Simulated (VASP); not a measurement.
# WS2 in VASP: single point with PBEsol+D4

Aim: the single point of WS2 with PBEsol+D4.

Program: VASP 6.6.1. These are calculated values, not measurements. Logs are shortened: lines on timing, memory, paths and dates and some standing lists are left out, and cuts for length are marked.

## (1) The cell of the first run

The cell holds a slab with vacuum, 12 atoms: a = 6.261 Å, b = 6.261 Å, c = 32.018 Å, α = 90.00°, β = 90.00°, γ = 120.00°.

## (2) Single point, PBEsol+D4

INCAR

```
PREC = Accurate
ENCUT = 400
EDIFF = 1E-6
ISMEAR = 0
SIGMA = 0.04
LREAL = F
LASPH = T
NELM = 120
ALGO = Normal
ISIF = 2
LWAVE = F
LCHARG = F
LDIPOL = T
IDIPOL = 3
DIPOL = 0.5 0.5 0.582
GGA = PS
IVDW = 13
NBANDS = 64
GGA_COMPAT = F
NELMDL = -8
```

KPOINTS

```
Automatic mesh
0
Gamma
  6 6 1
```

POSCAR

```
WS2
1.0
    6.2614758375      0.0000000000      0.0000000000
   -3.1307379188      5.4225971404      0.0000000000
    0.0000000000      0.0000000000     32.0176958806
S W
8 4
Direct
    0.8366013735      0.1708307408      0.5317384356
    0.8291692592      0.6657706327      0.5317384356
    0.3342293673      0.1633986265      0.5317384356
    0.3333333333      0.6666666667      0.5351677168
    0.8336367098      0.1684936810      0.6317298513
    0.8315063190      0.6651430288      0.6317298513
    0.3348569712      0.1663632902      0.6317298513
    0.3333333333      0.6666666667      0.6316229998
    0.6666666667      0.3333333333      0.5824396828
    0.6694992075      0.8356547087      0.5828940436
    0.1661555012      0.3305007925      0.5828940436
    0.1643452913      0.8338444988      0.5828940436
```

Potentials or basis: VASP PAW PBE potentials, release 64 (S, W_sv).

Launch:

```console
> cat potpaw_PBE.64/S/POTCAR potpaw_PBE.64/W_sv/POTCAR > POTCAR
> mpirun -np 1 vasp_std > vasp.out
```

OUTCAR:

```text
PREC = Accurate
   ENCUT = 400
   EDIFF = 1E-6
   ISMEAR = 0
   LREAL = F
   LASPH = T
   NELM = 120
   ISIF = 2
   GGA = PS
   IVDW = 13
   NELMDL = -8

 ion  position               nearest neighbor table
   1  0.837  0.171  0.532-  11 2.42   9 2.43  10 2.45
   2  0.829  0.666  0.532-  10 2.42   9 2.43  12 2.45
   3  0.334  0.163  0.532-  12 2.42   9 2.43  11 2.45
   4  0.333  0.667  0.535-  12 2.38  11 2.38  10 2.38
   5  0.834  0.168  0.632-  11 2.39  10 2.39   9 2.39
   6  0.832  0.665  0.632-  10 2.39  12 2.39   9 2.39
   7  0.335  0.166  0.632-  12 2.39  11 2.39   9 2.39
   8  0.333  0.667  0.632-  12 2.40  11 2.40  10 2.40
   9  0.667  0.333  0.582-   5 2.39   6 2.39   7 2.39   1 2.43   3 2.43   2 2.43  10 3.13  12 3.13
                            11 3.13  11 3.14  12 3.14  10 3.14
  10  0.669  0.836  0.583-   4 2.38   6 2.39   5 2.39   8 2.40   2 2.42   1 2.45  11 3.10  12 3.10
                             9 3.13   9 3.14  11 3.16  12 3.16
  11  0.166  0.331  0.583-   4 2.38   5 2.39   7 2.39   8 2.40   1 2.42   3 2.45  10 3.10  12 3.10
                             9 3.13   9 3.14  10 3.16  12 3.16
  12  0.164  0.834  0.583-   4 2.38   7 2.39   6 2.39   8 2.40   3 2.42   2 2.45  11 3.10  10 3.10
                             9 3.13   9 3.14  11 3.16  10 3.16

  LATTYP: Found a hexagonal cell.
 ALAT       =     6.2614758375
 C/A-ratio  =     5.1134423755

  Lattice vectors:

 A1 = (   6.2614758375,   0.0000000000,   0.0000000000)
 A2 = (  -3.1307379188,   5.4225971404,   0.0000000000)
 A3 = (   0.0000000000,   0.0000000000,  32.0176958806)

Analysis of symmetry for initial positions (statically):
=====================================================================
 Subroutine PRICEL returns:
 Original cell was already a primitive cell.

 Routine SETGRP: Setting up the symmetry group for a
 hexagonal supercell.

 Subroutine GETGRP returns: Found  3 space group operations
 (whereof  3 operations were pure point group operations)
 out of a pool of 24 trial point group operations.

The static configuration has the point symmetry C_3 .

Analysis of symmetry for dynamics (positions and initial velocities):
=====================================================================
 Subroutine PRICEL returns:
 Original cell was already a primitive cell.

 Routine SETGRP: Setting up the symmetry group for a
 hexagonal supercell.

 Subroutine GETGRP returns: Found  3 space group operations
 (whereof  3 operations were pure point group operations)
 out of a pool of 24 trial point group operations.

The dynamic configuration has the point symmetry C_3 .

 Subroutine INISYM returns: Found  3 space group operations
 (whereof  3 operations are pure point group operations),
 and found     1 'primitive' translations

----------------------------------------------------------------------------------------

                                     Primitive cell

  volume of cell :    1087.1116

  direct lattice vectors                    reciprocal lattice vectors
     6.261475837  0.000000000  0.000000000     0.159706757  0.092206739  0.000000000
    -3.130737919  5.422597140  0.000000000     0.000000000  0.184413478  0.000000000
     0.000000000  0.000000000 32.017695881     0.000000000  0.000000000  0.031232728

  length of vectors
     6.261475837  6.261475837 32.017695881     0.184413478  0.184413478  0.031232728

  position of ions in fractional coordinates (direct lattice)
     0.836601374  0.170830741  0.531738436
     0.829169259  0.665770633  0.531738436
     0.334229367  0.163398626  0.531738436
     0.333333333  0.666666667  0.535167717
     0.833636710  0.168493681  0.631729851
     0.831506319  0.665143029  0.631729851
     0.334856971  0.166363290  0.631729851
     0.333333333  0.666666667  0.631623000
     0.666666667  0.333333333  0.582439683
     0.669499208  0.835654709  0.582894044
     0.166155501  0.330500792  0.582894044
     0.164345291  0.833844499  0.582894044

  ion indices of the primitive-cell ions
   primitive index   ion index
                 1           1
                 2           2
                 3           3
                 4           4
                 5           5
                 6           6
                 7           7
                 8           8
                 9           9
                10          10
                11          11
                12          12

----------------------------------------------------------------------------------------

 KPOINTS: Automatic mesh

Automatic generation of k-mesh.
 Grid dimensions read from file:
 generate k-points for:    6    6    1

 Generating k-lattice:

  Cartesian coordinates                     Fractional coordinates (reciprocal lattice)
     0.026617793  0.015367790  0.000000000     0.166666667  0.000000000  0.000000000
     0.000000000  0.030735580  0.000000000     0.000000000  0.166666667  0.000000000
     0.000000000  0.000000000  0.031232728     0.000000000  0.000000000  1.000000000

  Length of vectors
     0.030735580  0.030735580  0.031232728

  Shift w.r.t. Gamma in fractional coordinates (k-lattice)
     0.000000000  0.000000000  0.000000000

 Subroutine IBZKPT returns following result:
 ===========================================

 Found      8 irreducible k-points:

 Following reciprocal coordinates:
            Coordinates               Weight
  0.000000  0.000000  0.000000      1.000000
  0.166667  0.000000  0.000000      6.000000
  0.333333  0.000000  0.000000      6.000000
  0.500000  0.000000  0.000000      3.000000
  0.166667  0.166667  0.000000      6.000000
  0.333333  0.166667  0.000000      6.000000
 -0.333333  0.500000  0.000000      6.000000
  0.333333  0.333333  0.000000      2.000000
   k-points           NKPTS =      8   k-points in BZ     NKDIM =      8   number of bands    NBANDS=     64
   number of dos      NEDOS =    301   number of ions     NIONS =     12
   total plane-waves  NPLWV = 370440
   dimension x,y,z NGX =    42 NGY =   42 NGZ =  210
   dimension x,y,z NGXF=    84 NGYF=   84 NGZF=  420
   ions per type =               8   4
   NGX,Y,Z   is equivalent  to a cutoff of  11.15, 11.15, 10.90 a.u.
   NGXF,Y,Z  is equivalent  to a cutoff of  22.30, 22.30, 21.81 a.u.
 SYSTEM =  unknown system
   PREC   = accura    normal or accurate (medium, high low for compatibility)
   ISTART =      0    job   : 0-new  1-cont  2-samecut
   ICHARG =      2    charge: 1-file 2-atom 10-const
   ISPIN  =      1    spin polarized calculation?
   LNONCOLLINEAR =      F non collinear calculations
   LSORBIT =      F    spin-orbit coupling
   LASPH  =      T    aspherical Exc in radial PAW
   ENCUT  =  400.0 eV  29.40 Ry    5.42 a.u.  10.21 10.21 52.21*2*pi/ulx,y,z
   NELM   =    120;   NELMIN=  2; NELMDL= -8     # of ELM steps
   EDIFF  = 0.1E-05   stopping-criterion for ELM
   LREAL  =      F    real-space projection
   EDIFFG = 0.1E-04   stopping-criterion for IOM
   NSW    =      0    number of steps for IOM
   IBRION =     -1    ionic relax: 0-MD 1-quasi-New 2-CG
   NFREE  =      0    steps in history (QN), initial steepest desc. (CG)
   ISIF   =      2    stress and relaxation
   ISYM   =      2    0-nonsym 1-usesym 2-fastsym
   POTIM  = 0.5000    time-step for ionic-motion
   TEBEG  =    0.0;   TEEND  =   0.0 temperature during run
   PSTRESS=    0.0 pullay stress
   NELECT =     104.0000    total number of electrons
   NUPDOWN=      -1.0000    fix difference up-down
   EMIN   =  10.00;   EMAX   =-10.00  energy-range for DOS
   EFERMI =   0.00;   METHOD = LEGACY
   ISMEAR =     0;   SIGMA  =   0.04  broadening in eV -4-tet -1-fermi 0-gaus
   EFERMI_NEDOS =   21; number of points for ismear=-14 and -15
   IALGO  =     38    algorithm
   IMIX   =      4    mixing-type and parameters
     AMIX     =   0.40;   BMIX     =  1.00
     AMIX_MAG =   1.60;   BMIX_MAG =  1.00
  volume/ion in A,a.u.               =      90.59       611.35
  Fermi-wavevector in a.u.,A,eV,Ry     =   0.748735  1.414903  7.627474  0.560603
  Thomas-Fermi vector in A             =   1.845091
   LORBIT       =      0    0 simple, 1 ext, 2 COOP (PROOUT), +10 PAW based schemes
   GGA     = PS    functional components
   LHFCALC =     F    Hartree Fock is set to
   AEXX    =    0.0000 exact exchange contribution
   IVDW    =    13    specifies the selected vdW correction
   LEPSILON=     F    determine dielectric tensor
   LRPA    =     F    only Hartree local field effects (RPA)
 non-spin polarized calculation
 Gauss-broadening in eV      SIGMA  =   0.04
  energy-cutoff  :      400.00
  volume of cell :     1087.11
 maximum number of plane-waves:     19776
 NGX is ok and might be reduce to    42
   NGX = 21   NGY = 21   NGZ =105

 dipolmoment           0.000000      0.000000     -0.001745 electrons x Angstroem

 number of electron     104.0000003 magnetization

 dipolmoment           0.000000      0.000000      0.003229 electrons x Angstroem

 Free energy of the ion-electron system (eV)
  ---------------------------------------------------
  ext. energy  EPLUGINS =         0.00000000
  ---------------------------------------------------
  free energy    TOTEN  =      -100.87425232 eV

  energy without entropy =     -100.87425232  energy(sigma->0) =     -100.87425232

 E-fermi :  -2.8625     XC(G=0):  -2.4821

 val. band max:       -3.2296261610   @ k =   0.3333   0.3333   0.0000
 cond. band min:      -1.3345654757   @ k =   0.3333   0.3333   0.0000
 fundamental gap:      1.8950606853
 Fermi energy:        -2.8625280355

 k-point     1 :       0.0000    0.0000    0.0000
  band No.  band energies     occupation
      1     -77.1506      2.00000
      2     -77.1319      2.00000
      3     -77.1236      2.00000
      4     -77.1236      2.00000
      5     -41.6113      2.00000
      6     -41.6101      2.00000
[... 56 lines left out ...]
     63       0.7024      0.00000
     64       0.8593      0.00000

 k-point     2 :       0.1667    0.0000    0.0000
  band No.  band energies     occupation
      1     -77.1494      2.00000
      2     -77.1322      2.00000
      3     -77.1245      2.00000
      4     -77.1236      2.00000
      5     -41.5966      2.00000
      6     -41.5958      2.00000
[... 56 lines left out ...]
     63       0.7332      0.00000
     64       0.8899      0.00000

 k-point     3 :       0.3333    0.0000    0.0000
  band No.  band energies     occupation
      1     -77.1465      2.00000
      2     -77.1333      2.00000
      3     -77.1262      2.00000
      4     -77.1236      2.00000
      5     -41.5619      2.00000
      6     -41.5609      2.00000
[... 56 lines left out ...]
     63       0.4165      0.00000
     64       0.4818      0.00000

 k-point     4 :       0.5000    0.0000    0.0000
  band No.  band energies     occupation
      1     -77.1446      2.00000
      2     -77.1344      2.00000
      3     -77.1271      2.00000
      4     -77.1236      2.00000
      5     -41.5389      2.00000
      6     -41.5372      2.00000
[... 56 lines left out ...]
     63       0.3034      0.00000
     64       0.3371      0.00000

 k-point     5 :       0.1667    0.1667    0.0000
  band No.  band energies     occupation
      1     -77.1473      2.00000
      2     -77.1328      2.00000
      3     -77.1262      2.00000
      4     -77.1233      2.00000
      5     -41.5784      2.00000
      6     -41.5506      2.00000
[... 56 lines left out ...]
     63       0.5286      0.00000
     64       0.5601      0.00000

 k-point     6 :       0.3333    0.1667    0.0000
  band No.  band energies     occupation
      1     -77.1447      2.00000
      2     -77.1336      2.00000
      3     -77.1283      2.00000
      4     -77.1230      2.00000
      5     -41.5426      2.00000
      6     -41.5143      2.00000
[... 56 lines left out ...]
     63       0.1449      0.00000
     64       0.6615      0.00000

 k-point     7 :      -0.3333    0.5000    0.0000
  band No.  band energies     occupation
      1     -77.1447      2.00000
      2     -77.1336      2.00000
      3     -77.1283      2.00000
      4     -77.1230      2.00000
      5     -41.5426      2.00000
      6     -41.5143      2.00000
[... 56 lines left out ...]
     63       0.1503      0.00000
     64       0.6621      0.00000

 k-point     8 :       0.3333    0.3333    0.0000
  band No.  band energies     occupation
      1     -77.1438      2.00000
      2     -77.1325      2.00000
      3     -77.1308      2.00000
      4     -77.1225      2.00000
      5     -41.5107      2.00000
      6     -41.4744      2.00000
[... 56 lines left out ...]
     63      -0.0288      0.00000
     64       0.8860      0.00000

------------------------ aborting loop because EDIFF is reached ----------------------------------------

 vacuum level on the upper side and lower side of the slab       (xc-potential included)         0.000        -0.016

  DFT-D4 for vdW energy calculation

  Edisp (eV):   -2.09477

  FORCE on cell =-STRESS in cart. coord.  units (eV):
  Direction    XX          YY          ZZ          XY          YZ          ZX
  --------------------------------------------------------------------------------------
  -------------------------------------------------------------------------------------
  Total      -1.19749    -1.19749    -3.86398    -0.00000     0.00000    -0.00000
  in kB      -1.76485    -1.76485    -5.69470    -0.00000     0.00000    -0.00000
  external pressure =       -3.07 kB  Pullay stress =        0.00 kB

 VOLUME and BASIS-vectors are now :
 -----------------------------------------------------------------------------
  energy-cutoff  :      400.00
  volume of cell :     1087.11
      direct lattice vectors                 reciprocal lattice vectors
     6.261475837  0.000000000  0.000000000     0.159706757  0.092206739  0.000000000
    -3.130737919  5.422597140  0.000000000     0.000000000  0.184413478  0.000000000
     0.000000000  0.000000000 32.017695881     0.000000000  0.000000000  0.031232728

 POSITION                                       TOTAL-FORCE (eV/Angst)
 -----------------------------------------------------------------------------------
      4.70353      0.92635     17.02504        -0.002547     -0.224689      0.948319
      3.10747      3.61021     17.02504         0.195860      0.110139      0.948319
      1.58121      0.88604     17.02504        -0.193313      0.114550      0.948319
     -0.00000      3.61506     17.13484         0.000000      0.000000     -0.423495
      4.69229      0.91367     20.22653         0.012048     -0.027204      0.020563
      3.12407      3.60680     20.22653         0.017535      0.024036      0.020563
      1.57586      0.90212     20.22653        -0.029584      0.003168      0.020563
     -0.00000      3.61506     20.22311         0.000000      0.000000      0.085171
      3.13074      1.80753     18.64838         0.000000      0.000000     -0.731666
      1.57584      4.53142     18.66292        -0.063256      0.047519     -0.612220
      0.00567      1.79217     18.66292         0.072780      0.031022     -0.612220
     -1.58150      4.52160     18.66292        -0.009524     -0.078541     -0.612220
 -----------------------------------------------------------------------------------
    total drift:                               -0.000001     -0.000000     -0.002008

  FREE ENERGIE OF THE ION-ELECTRON SYSTEM (eV)
  ---------------------------------------------------
  free  energy   TOTEN  =      -102.9690247938 eV

  energy  without entropy=     -102.9690247938  energy(sigma->0) =     -102.96902479

 vacuum level on the upper side and lower side of the slab         2.432         2.415
```

Run time: 17 min. Hardware: 1 thread of AMD EPYC 7R13 (Zen 3), shared host; peak memory 0.82 GiB.

What came out:

```yaml
Free_energy: -102.9690 eV
Largest_force: 0.975 eV/Å
Band_gap_on_the_k_mesh: 1.90 eV
Dispersion_energy_per_atom: -0.175 eV
```

Forces on the atoms (eV/Å):
```
S   -0.003 -0.225  0.948
S    0.196  0.110  0.948
S   -0.193  0.115  0.948
S    0.000  0.000 -0.423
S    0.012 -0.027  0.021
S    0.018  0.024  0.021
S   -0.030  0.003  0.021
S    0.000  0.000  0.085
W    0.000  0.000 -0.732
W   -0.063  0.048 -0.612
W    0.073  0.031 -0.612
W   -0.010 -0.079 -0.612
```

Levels at points of the mesh, in eV from the valence-band top:
```
           k point  band 49  band 50  band 51  band 52  band 53  band 54  band 55  band 56
(0.00, 0.00, 0.00)    -1.01    -1.01    -0.94    -0.25     2.97     2.97     3.06     3.07
(0.50, 0.00, 0.00)    -1.00    -0.97    -0.66    -0.53     2.14     2.24     2.36     2.54
```

Caveat: the PAW data sets were made with another functional, which shifts forces and pressure a little; spin-orbit coupling is left out, which moves the levels of the heavy elements.
